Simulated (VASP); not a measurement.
Crystal: LiLu.

```xyz
2
Lattice="0.0000 2.4147 2.4147 2.4147 0.0000 2.4147 2.4147 2.4147 0.0000" Properties=species:S:1:pos:R:3 pbc="T T T"
Li    2.4147    2.4147    2.4147
Lu    0.0000    0.0000    0.0000
```

The cell was generated, and may not be a known phase.

```yaml
Program: VASP 6.6.1
Task: relaxation of cell and atoms
Functional: PBE
Potentials_or_basis: VASP PAW PBE potentials, release 64 (Li_sv, Lu)
Cutoff: 750 eV
k_mesh: 6 × 6 × 6
Occupations: gaussian, width 0.1 eV
Spin: no spin polarisation
```

At the start: pressure 43.3 GPa; volume 14.08 Å³/atom.

**Question.** How do energy, volume and symmetry change on relaxing?

**Answer.** Over 4 steps the energy falls by 1104.0 meV/atom and the volume is 25.48 Å³/atom (+81.0 %); space group Fm-3m (No. 225, to 0.1 Å) before and after.

Step by step:
| step | energy change (eV) | largest force (eV/Å) | pressure (GPa) | volume (Å³) |
| --- | --- | --- | --- | --- |
| 1 | 0.0000 | 0.0000 | 43.28 | 28.16 |
| 2 | -2.1684 | 0.0000 | 3.25 | 46.67 |
| 3 | -2.2065 | 0.0000 | -0.53 | 51.76 |
| 4 | -2.2081 | 0.0000 | -0.06 | 50.95 |

Final structure:
```
Li Lu
1.0
     0.00000    2.94248    2.94248
     2.94248    0.00000    2.94248
     2.94248    2.94248    0.00000
Li Lu
1 1
Direct
  0.50000 0.50000 0.50000
  0.00000 0.00000 0.00000
```

Caveat: the k points lie up to 0.31 Å⁻¹ apart in the final cell, too coarse for converged energies and pressures of a metal; the volume moved by over 15 % at a fixed basis, so the end points are rough.

Time and hardware: the PBE cell relaxation behind this (2 atoms in its input) took 2.4 min (wall time) on one MPI rank of Intel Xeon (Emerald Rapids). The command was `mpirun -np 1 vasp_std > vasp.out`. The host was shared, so the time is rough.
